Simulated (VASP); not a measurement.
# AlP (F-43m) in VASP: a series of runs

Aim: see how the results for AlP move with the level of theory and the settings. Levels: LDA, PBEsol, RPBE, revPBE, BLYP. Tasks: relaxation of cell and atoms.

Everything below comes from runs of VASP 6.6.1. Logs are shortened: lines on timing, memory, paths and dates and some standing lists are left out, and cuts for length are marked.

### Step 1. The cell of the first run

Symmetry: F-43m, No. 216, cubic system. The conventional cell has a = 5.451 Å, b = 5.451 Å, c = 5.451 Å, α = 90.00°, β = 90.00°, γ = 90.00°. P (site symmetry -43m) has 4 Al at 2.36 Å within 3.1 Å. Al (site symmetry -43m) has 4 P at 2.36 Å within 3.1 Å.

### Step 2. Relaxation of cell and atoms, LDA

INCAR

```
SYSTEM = AlP
ALGO     = Normal         ! electronic algorithm
EDIFF    = 1E-7           ! SCF threshold, eV
EDIFFG   = -0.005         ! ionic threshold
ENCUT    = 500            ! plane-wave cutoff, eV
GGA      = CA             ! functional
GGA_COMPAT= .FALSE.      
IBRION   = 2              ! ionic algorithm
ISIF     = 3              ! what is computed and relaxed
ISMEAR   = -1             ! smearing method
LASPH    = .TRUE.         ! aspherical terms in the spheres
LCHARG   = .FALSE.        ! write CHGCAR
LREAL    = .FALSE.        ! projectors in reciprocal space
LWAVE    = .FALSE.        ! write WAVECAR
NELM     = 120            ! most SCF steps
NELMIN   = 4            
NSW      = 80             ! ionic steps
PREC     = Accurate       ! precision mode
SIGMA    = 0.05           ! smearing width, eV
```

KPOINTS

```
k-points
0
G
  8 8 8
  0 0 0
```

POSCAR

```
AlP
1.0
    0.0000000000      2.7255000000      2.7255000000
    2.7255000000      0.0000000000      2.7255000000
    2.7255000000      2.7255000000      0.0000000000
P Al
1 1
Direct
    0.7500000000      0.7500000000      0.7500000000
    0.0000000000      0.0000000000      0.0000000000
```

Potentials or basis: VASP PAW LDA potentials, release 64 (P, Al).

The run is started by

```console
> cat potpaw_LDA.64/P/POTCAR potpaw_LDA.64/Al/POTCAR > POTCAR
> mpirun -np 1 vasp_std > vasp.out
```

OUTCAR:

```text
SYSTEM = AlP
   EDIFF = 1E-7
   EDIFFG = -0.005
   ENCUT = 500
   GGA = CA
   IBRION = 2
   ISIF = 3
   ISMEAR = -1
   LASPH = .TRUE.
   LREAL = .FALSE.
   NELM = 120
   NELMIN = 4
   NSW = 80
   PREC = Accurate

 ion  position               nearest neighbor table
   1  0.750  0.750  0.750-   2 2.36   2 2.36   2 2.36   2 2.36
   2  0.000  0.000  0.000-   1 2.36   1 2.36   1 2.36   1 2.36

  LATTYP: Found a face centered cubic cell.
 ALAT       =     5.4510000000

  Lattice vectors:

 A1 = (   0.0000000000,   2.7255000000,   2.7255000000)
 A2 = (   2.7255000000,   0.0000000000,   2.7255000000)
 A3 = (   2.7255000000,   2.7255000000,   0.0000000000)

Analysis of symmetry for initial positions (statically):
=====================================================================
 Subroutine PRICEL returns:
 Original cell was already a primitive cell.

 Routine SETGRP: Setting up the symmetry group for a
 face centered cubic supercell.

 Subroutine GETGRP returns: Found 24 space group operations
 (whereof 24 operations were pure point group operations)
 out of a pool of 48 trial point group operations.

The static configuration has the point symmetry T_d .

Analysis of symmetry for dynamics (positions and initial velocities):
=====================================================================
 Subroutine PRICEL returns:
 Original cell was already a primitive cell.

 Routine SETGRP: Setting up the symmetry group for a
 face centered cubic supercell.

 Subroutine GETGRP returns: Found 24 space group operations
 (whereof 24 operations were pure point group operations)
 out of a pool of 48 trial point group operations.

The dynamic configuration has the point symmetry T_d .

 Subroutine INISYM returns: Found 24 space group operations
 (whereof 24 operations are pure point group operations),
 and found     1 'primitive' translations

----------------------------------------------------------------------------------------

                                     Primitive cell

  volume of cell :      40.4919

  direct lattice vectors                    reciprocal lattice vectors
     0.000000000  2.725500000  2.725500000    -0.183452578  0.183452578  0.183452578
     2.725500000  0.000000000  2.725500000     0.183452578 -0.183452578  0.183452578
     2.725500000  2.725500000  0.000000000     0.183452578  0.183452578 -0.183452578

  length of vectors
     3.854439064  3.854439064  3.854439064     0.317749185  0.317749185  0.317749185

  position of ions in fractional coordinates (direct lattice)
     0.750000000  0.750000000  0.750000000
     0.000000000  0.000000000  0.000000000

  ion indices of the primitive-cell ions
   primitive index   ion index
                 1           1
                 2           2

----------------------------------------------------------------------------------------

 KPOINTS: k-points

Automatic generation of k-mesh.
 Grid dimensions read from file:
 generate k-points for:    8    8    8

 Generating k-lattice:

  Cartesian coordinates                     Fractional coordinates (reciprocal lattice)
    -0.022931572  0.022931572  0.022931572     0.125000000  0.000000000  0.000000000
     0.022931572 -0.022931572  0.022931572     0.000000000  0.125000000  0.000000000
     0.022931572  0.022931572 -0.022931572     0.000000000  0.000000000  0.125000000

  Length of vectors
     0.039718648  0.039718648  0.039718648

  Shift w.r.t. Gamma in fractional coordinates (k-lattice)
     0.000000000  0.000000000  0.000000000

 Subroutine IBZKPT returns following result:
 ===========================================

 Found     29 irreducible k-points:

 Following reciprocal coordinates:
            Coordinates               Weight
  0.000000  0.000000  0.000000      1.000000
  0.125000  0.000000  0.000000      8.000000
  0.250000  0.000000  0.000000      8.000000
  0.375000  0.000000  0.000000      8.000000
  0.500000  0.000000  0.000000      4.000000
  0.125000  0.125000  0.000000      6.000000
[... 16 lines left out ...]
  0.500000  0.250000  0.125000     48.000000
[... 36 lines left out ...]
   EFERMI_NEDOS =   21; number of points for ismear=-14 and -15
   IALGO  =     38    algorithm
   IMIX   =      4    mixing-type and parameters
     AMIX     =   0.40;   BMIX     =  1.00
     AMIX_MAG =   1.60;   BMIX_MAG =  1.00
  volume/ion in A,a.u.               =      20.25       136.63
  Fermi-wavevector in a.u.,A,eV,Ry     =   0.953488  1.801831 12.369596  0.909140
  Thomas-Fermi vector in A             =   2.082148
   LORBIT       =      0    0 simple, 1 ext, 2 COOP (PROOUT), +10 PAW based schemes
   GGA     = CA    functional components
   LHFCALC =     F    Hartree Fock is set to
   AEXX    =    0.0000 exact exchange contribution
   IVDW    =     0    specifies the selected vdW correction
   LEPSILON=     F    determine dielectric tensor
   LRPA    =     F    only Hartree local field effects (RPA)
 conjugate gradient relaxation of ions
 non-spin polarized calculation
  energy-cutoff  :      500.00
  volume of cell :       40.49
 maximum number of plane-waves:      1056
   NGX = 13   NGY = 13   NGZ = 13

--------------------------------------- Ionic step        1  -------------------------------------------

 number of electron       8.0000000 magnetization

 Free energy of the ion-electron system (eV)
  ---------------------------------------------------
  ext. energy  EPLUGINS =         0.00000000
  ---------------------------------------------------
  free energy    TOTEN  =       -11.41143131 eV

  energy without entropy =      -11.41143129  energy(sigma->0) =      -11.41143130

------------------------ aborting loop because EDIFF is reached ----------------------------------------

  FORCE on cell =-STRESS in cart. coord.  units (eV):
  Direction    XX          YY          ZZ          XY          YZ          ZX
  --------------------------------------------------------------------------------------
  -------------------------------------------------------------------------------------
  Total       -0.1985018     -0.1985018     -0.1985018     -0.0000000      0.0000000      0.0000000
  in kB       -7.8542809     -7.8542809     -7.8542809     -0.0000000      0.0000000      0.0000000
  external PRESSURE =      -7.8542809 kB  Pullay stress =       0.0000000 kB
[... 57 lines left out ...]
  energy  without entropy=      -11.4119583916  energy(sigma->0) =      -11.41195840

--------------------------------------- Ionic step        3  -------------------------------------------

 number of electron       8.0000000 magnetization

 Free energy of the ion-electron system (eV)
  ---------------------------------------------------
  ext. energy  EPLUGINS =         0.00000000
  ---------------------------------------------------
  free energy    TOTEN  =       -11.41230891 eV

  energy without entropy =      -11.41230889  energy(sigma->0) =      -11.41230890

 E-fermi :   5.2951     XC(G=0):  -9.5013

 val. band max:        4.5779436793   @ k =   0.0000   0.0000   0.0000
 cond. band min:       5.9929844888   @ k =   0.5000   0.5000   0.0000
 fundamental gap:      1.4150408096
 Fermi energy:         5.2951466522

 k-point     1 :       0.0000    0.0000    0.0000
  band No.  band energies     occupation
      1      -7.0069      2.00000
      2       4.5779      2.00000
      3       4.5779      2.00000
      4       4.5779      2.00000
      5       7.8143      0.00000
      6       9.0694      0.00000
      7       9.0694      0.00000
      8       9.0694      0.00000
[... 243 lines left out ...]
 k-point    24 :      -0.3750    0.2500    0.1250
  band No.  band energies     occupation
      1      -4.9523      2.00000
      2      -0.6913      2.00000
      3       1.9157      2.00000
      4       3.0537      2.00000
      5       8.4357      0.00000
      6       9.0106      0.00000
      7      11.4229      0.00000
      8      12.2237      0.00000

 [... further k-points ...]

------------------------ aborting loop because EDIFF is reached ----------------------------------------

  FORCE on cell =-STRESS in cart. coord.  units (eV):
  Direction    XX          YY          ZZ          XY          YZ          ZX
  --------------------------------------------------------------------------------------
  -------------------------------------------------------------------------------------
  Total       -0.0005445     -0.0005445     -0.0005445     -0.0000000     -0.0000000     -0.0000000
  in kB       -0.0217365     -0.0217365     -0.0217365     -0.0000000     -0.0000000     -0.0000000
  external PRESSURE =      -0.0217365 kB  Pullay stress =       0.0000000 kB
[... 17 lines left out ...]
  FREE ENERGIE OF THE ION-ELECTRON SYSTEM (eV)
  ---------------------------------------------------
  free  energy   TOTEN  =       -11.4123089077 eV

  energy  without entropy=      -11.4123088918  energy(sigma->0) =      -11.41230890

 reached required accuracy - stopping structural energy minimisation
```

Wall time 8.3 s (1 thread of AMD EPYC 9R45 (Zen 5), shared host); peak memory 0.11 GiB.

What came out:

```yaml
Free_energy: -11.4123 eV
Relaxed_volume: 20.07 Å³/atom
Relaxed_cell: a = 3.843 Å, b = 3.843 Å, c = 3.843 Å, α = 60.00°, β = 60.00°, γ = 60.00°
Space_group_after_relaxing_to_0.05_Å: F-43m (No. 216)
Energy_gained_by_relaxing: 0.4 meV/atom
Ionic_steps: 3
Pressure_after_relaxing: 0.0 GPa
Band_gap_on_the_k_mesh: 1.42 eV, indirect (least direct gap 3.24 eV)
```

Step by step:
```tsv
step	energy change (eV)	largest force (eV/Å)	pressure (GPa)	volume (Å³)
1	0.0000	0.0000	-0.79	40.49
2	-0.0005	0.0000	0.51	39.91
3	-0.0009	0.0000	0.00	40.14
```

Final structure:
```cif
data_structure
_symmetry_space_group_name_H-M 'P 1'
_symmetry_Int_Tables_number 1
_cell_length_a 3.8431
_cell_length_b 3.8431
_cell_length_c 3.8431
_cell_angle_alpha 60.000
_cell_angle_beta 60.000
_cell_angle_gamma 60.000
_cell_volume 40.14
loop_
_atom_site_label
_atom_site_type_symbol
_atom_site_fract_x
_atom_site_fract_y
_atom_site_fract_z
_atom_site_occupancy
P1 P 0.75000 0.75000 0.75000 1
Al1 Al 0.00000 0.00000 0.00000 1
```

A k mesh can miss the band edges. Expect the measured gap to be larger: semilocal functionals such as LDA lack the derivative discontinuity.

### Step 3. Relaxation of cell and atoms, PBEsol

INCAR

```
  PREC = Accurate
  ENCUT = 500
  EDIFF = 1E-7
  ISMEAR = -1
  SIGMA = 0.05
  LREAL = F
  LASPH = T
  NELM = 120
  ALGO = Normal
  ISIF = 3
  LWAVE = F
  LCHARG = F
  GGA = PS
  IBRION = 2
  NSW = 80
  EDIFFG = -0.005
  GGA_COMPAT = F
  NELMIN = 4
```

KPOINTS

```
Automatic mesh
0
Gamma
  8 8 8
```

POSCAR is that of step 2.

Potentials or basis: VASP PAW PBE potentials, release 64 (P, Al).

The run is started by

```console
> cat potpaw_PBE.64/P/POTCAR potpaw_PBE.64/Al/POTCAR > POTCAR
> mpirun -np 1 vasp_std > vasp.out
```

Run time: 10 s. Hardware: 1 thread of AMD EPYC 9R45 (Zen 5), shared host; peak memory 0.12 GiB.

Results (log left out):

- Free energy: -10.9951 eV
- Relaxed volume: 20.47 Å³/atom
- Relaxed cell: a = 3.869 Å, b = 3.869 Å, c = 3.869 Å, α = 60.00°, β = 60.00°, γ = 60.00°
- Space group after relaxing (to 0.05 Å): F-43m (No. 216)
- Energy gained by relaxing: 0.7 meV/atom
- Ionic steps: 3
- Pressure after relaxing: 0.0 GPa
- Band gap on the k mesh: 1.45 eV, indirect (least direct gap 3.15 eV)

The path:
| step | energy change (eV) | largest force (eV/Å) | pressure (GPa) | volume (Å³) |
| --- | --- | --- | --- | --- |
| 1 | 0.0000 | 0.0000 | 0.99 | 40.49 |
| 2 | -0.0008 | 0.0000 | -0.59 | 41.23 |
| 3 | -0.0014 | 0.0000 | 0.00 | 40.94 |

Final structure:
```
P Al
1.0
     0.00000    2.73558    2.73558
     2.73558    0.00000    2.73558
     2.73558    2.73558    0.00000
P Al
1 1
Direct
  0.75000 0.75000 0.75000
  0.00000 0.00000 0.00000
```

Levels at points of the mesh, in eV from the valence-band top:
```csv
k point,band 1,band 2,band 3,band 4,band 5,band 6,band 7,band 8
"(0.00, 0.00, 0.00)",-11.49,0.00,0.00,0.00,3.15,4.50,4.50,4.50
"(0.50, 0.00, 0.00)",-9.81,-5.55,-0.76,-0.76,2.71,4.75,4.75,8.06
"(0.50, 0.50, 0.00)",-9.15,-5.32,-2.11,-2.11,1.45,2.37,10.94,10.94
```

Caveat: the PAW data sets were made with another functional, which shifts forces and pressure a little.

### Step 4. Relaxation of cell and atoms, RPBE

INCAR

```
ALGO = Normal ; EDIFF = 1E-7
EDIFFG = -0.005 ; ENCUT = 500
GGA = RP ; GGA_COMPAT = F
IBRION = 2 ; ISIF = 3
ISMEAR = -1 ; LASPH = T
LCHARG = F ; LREAL = F
LWAVE = F ; NELM = 120
NELMIN = 4 ; NSW = 80
PREC = Accurate ; SIGMA = 0.05
```

KPOINTS

```
k-points
0
Gamma
  8 8 8
```

POSCAR is that of step 3.

The run is started by

```console
> cat potpaw_PBE.64/P/POTCAR potpaw_PBE.64/Al/POTCAR > POTCAR
> mpirun -np 1 vasp_std > vasp.out
```

Wall time 12 s (1 thread of AMD EPYC 9R45 (Zen 5), shared host); peak memory 0.12 GiB.

The run converged. Its results:

```yaml
Free_energy: -9.8346 eV
Relaxed_volume: 21.24 Å³/atom
Relaxed_cell: a = 3.916 Å, b = 3.916 Å, c = 3.916 Å, α = 60.00°, β = 60.00°, γ = 60.00°
Space_group_after_relaxing_to_0.05_Å: F-43m (No. 216)
Energy_gained_by_relaxing: 12.4 meV/atom
Ionic_steps: 3
Pressure_after_relaxing: 0.0 GPa
Band_gap_on_the_k_mesh: 1.75 eV, indirect (least direct gap 3.08 eV)
```

The path:
```csv
step,energy change (eV),largest force (eV/Å),pressure (GPa),volume (Å³)
1,0.0000,0.0000,4.18,40.49
2,-0.0168,0.0000,-2.07,43.67
3,-0.0248,0.0000,0.00,42.47
```

Final structure:
```yaml
crystal:
  lattice:
    - [0.00000, 2.76924, 2.76924]
    - [2.76924, 0.00000, 2.76924]
    - [2.76924, 2.76924, 0.00000]
  atoms:
    - { symbol: P, position: [0.75000, 0.75000, 0.75000] }
    - { symbol: Al, position: [0.00000, 0.00000, 0.00000] }
```

Levels at points of the mesh, in eV from the valence-band top:
| k point | band 2 | band 3 | band 4 | band 5 | band 6 | band 7 |
| --- | --- | --- | --- | --- | --- | --- |
| (0.00, 0.00, 0.00) | 0.00 | 0.00 | 0.00 | 3.08 | 4.53 | 4.53 |
| (0.50, 0.00, 0.00) | -5.30 | -0.74 | -0.74 | 2.75 | 4.84 | 4.84 |
| (0.50, 0.50, 0.00) | -5.13 | -2.00 | -2.00 | 1.75 | 2.56 | 10.79 |

Caveat: the PAW data sets were made with another functional, which shifts forces and pressure a little.

### Step 5. Relaxation of cell and atoms, revPBE

INCAR

```
SYSTEM = AlP
  PREC = Accurate
  ENCUT = 500
  EDIFF = 1E-7
  ISMEAR = -1
  SIGMA = 0.05
  LREAL = .FALSE.
  LASPH = .TRUE.
  NELM = 120
  ALGO = Normal
  ISIF = 3
  LWAVE = .FALSE.
  LCHARG = .FALSE.
  GGA = RE
  IBRION = 2
  NSW = 80
  EDIFFG = -0.005
  GGA_COMPAT = .FALSE.
  NELMIN = 4
```

KPOINTS

```
regular mesh
0
G
  8 8 8
  0 0 0
```

POSCAR is that of step 4.

The run is started by

```console
> cat potpaw_PBE.64/P/POTCAR potpaw_PBE.64/Al/POTCAR > POTCAR
> mpirun -np 1 vasp_std > vasp.out
```

It took 13 s on 1 thread of AMD EPYC 9R45 (Zen 5), shared host; peak memory 0.12 GiB.

It converged, with:

```yaml
Free_energy: -9.9105 eV
Relaxed_volume: 21.14 Å³/atom
Relaxed_cell: a = 3.910 Å, b = 3.910 Å, c = 3.910 Å, α = 60.00°, β = 60.00°, γ = 60.00°
Space_group_after_relaxing_to_0.05_Å: F-43m (No. 216)
Energy_gained_by_relaxing: 10.2 meV/atom
Ionic_steps: 3
Pressure_after_relaxing: 0.0 GPa
Band_gap_on_the_k_mesh: 1.71 eV, indirect (least direct gap 3.09 eV)
```

The path:
```tsv
step	energy change (eV)	largest force (eV/Å)	pressure (GPa)	volume (Å³)
1	0.0000	0.0000	3.80	40.49
2	-0.0137	0.0000	-1.93	43.37
3	-0.0204	0.0000	0.00	42.28
```

Final structure:
```cif
data_structure
_symmetry_space_group_name_H-M 'P 1'
_symmetry_Int_Tables_number 1
_cell_length_a 3.9104
_cell_length_b 3.9104
_cell_length_c 3.9104
_cell_angle_alpha 60.000
_cell_angle_beta 60.000
_cell_angle_gamma 60.000
_cell_volume 42.28
loop_
_atom_site_label
_atom_site_type_symbol
_atom_site_fract_x
_atom_site_fract_y
_atom_site_fract_z
_atom_site_occupancy
P1 P 0.75000 0.75000 0.75000 1
Al1 Al 0.00000 0.00000 0.00000 1
```

Levels at points of the mesh, in eV from the valence-band top:
| k point | band 2 | band 3 | band 4 | band 5 | band 6 | band 7 |
| --- | --- | --- | --- | --- | --- | --- |
| (0.00, 0.00, 0.00) | 0.00 | 0.00 | 0.00 | 3.09 | 4.53 | 4.53 |
| (0.50, 0.00, 0.00) | -5.33 | -0.74 | -0.74 | 2.75 | 4.83 | 4.83 |
| (0.50, 0.50, 0.00) | -5.15 | -2.02 | -2.02 | 1.71 | 2.54 | 10.81 |

Caveat: the PAW data sets were made with another functional, which shifts forces and pressure a little. As with any semilocal functional, this revPBE gap is likely too small.

### Step 6. Relaxation of cell and atoms, BLYP

INCAR

```
  AGGAC = 1.0
  AGGAX = 1.0
  ALDAC = 0.0
  ALDAX = 1.0
  ALGO = Normal
  EDIFF = 1E-7
  EDIFFG = -0.005
  ENCUT = 500
  GGA = B5
  GGA_COMPAT = False
  IBRION = 2
  ISIF = 3
  ISMEAR = -1
  LASPH = True
  LCHARG = False
  LREAL = False
  LWAVE = False
  NELM = 120
  NELMIN = 4
  NSW = 80
  PREC = Accurate
  SIGMA = 0.05
```

KPOINTS

```
k-points
0
Gamma
  8 8 8
```

POSCAR is that of step 5.

Potentials or basis: VASP PAW PBE potentials, release 64 (P, Al).

The run is started by

```console
> cat potpaw_PBE.64/P/POTCAR potpaw_PBE.64/Al/POTCAR > POTCAR
> mpirun -np 1 vasp_std > vasp.out
```

It took 34 s on 1 thread of AMD EPYC 9R45 (Zen 5), shared host; peak memory 0.12 GiB.

The run converged. Its results:

- Free energy: -9.1437 eV
- Relaxed volume: 21.53 Å³/atom
- Relaxed cell: a = 3.934 Å, b = 3.934 Å, c = 3.934 Å, α = 60.00°, β = 60.00°, γ = 60.00°
- Space group after relaxing (to 0.05 Å): F-43m (No. 216)
- Energy gained by relaxing: 20.0 meV/atom
- Ionic steps: 3
- Pressure after relaxing: 0.0 GPa
- Band gap on the k mesh: 1.94 eV, indirect (least direct gap 2.89 eV)

The path:
```
step  energy change (eV)  largest force (eV/Å)  pressure (GPa)  volume (Å³)
   1              0.0000                0.0000            5.27        40.49
   2             -0.0289                0.0000           -2.34        44.52
   3             -0.0399                0.0000            0.00        43.06
```

Final structure:
```
CELL_PARAMETERS angstrom
0.00000 2.78184 2.78184
2.78184 0.00000 2.78184
2.78184 2.78184 0.00000
ATOMIC_POSITIONS crystal
P 0.75000 0.75000 0.75000
Al 0.00000 0.00000 0.00000
```

Levels at points of the mesh, in eV from the valence-band top:
```csv
k point,band 2,band 3,band 4,band 5,band 6,band 7
"(0.00, 0.00, 0.00)",0.00,0.00,0.00,2.89,4.58,4.58
"(0.50, 0.00, 0.00)",-5.19,-0.72,-0.72,2.69,4.95,4.95
"(0.50, 0.50, 0.00)",-5.08,-1.94,-1.94,1.94,2.62,10.65
```

Caveat: the PAW data sets were made with another functional, which shifts forces and pressure a little. BLYP gives volumes clearly too large for solids.

### Step 7. The runs side by side

| level | potentials or basis | gap on the mesh (eV) | pressure (GPa) | relaxed volume (Å³/atom) |
| --- | --- | --- | --- | --- |
| LDA | VASP PAW LDA potentials, release 64 (P, Al) | 1.42 | 0.0 | 20.07 |
| PBEsol | VASP PAW PBE potentials, release 64 (P, Al) | 1.45 | 0.0 | 20.47 |
| RPBE | VASP PAW PBE potentials, release 64 (P, Al) | 1.75 | 0.0 | 21.24 |
| revPBE | VASP PAW PBE potentials, release 64 (P, Al) | 1.71 | 0.0 | 21.14 |
| BLYP | VASP PAW PBE potentials, release 64 (P, Al) | 1.94 | 0.0 | 21.53 |

Alike in all rows: task relaxation of cell and atoms; no spin polarisation; cell relaxed; k mesh 8 × 8 × 8; cutoff (eV) 500; smearing fermi-dirac 0.05 eV.

Caveats: the PAW data sets were made with another functional, which shifts forces and pressure a little (some runs).

Total energies depend on the potentials used, so only differences within one code and one set of settings carry meaning.
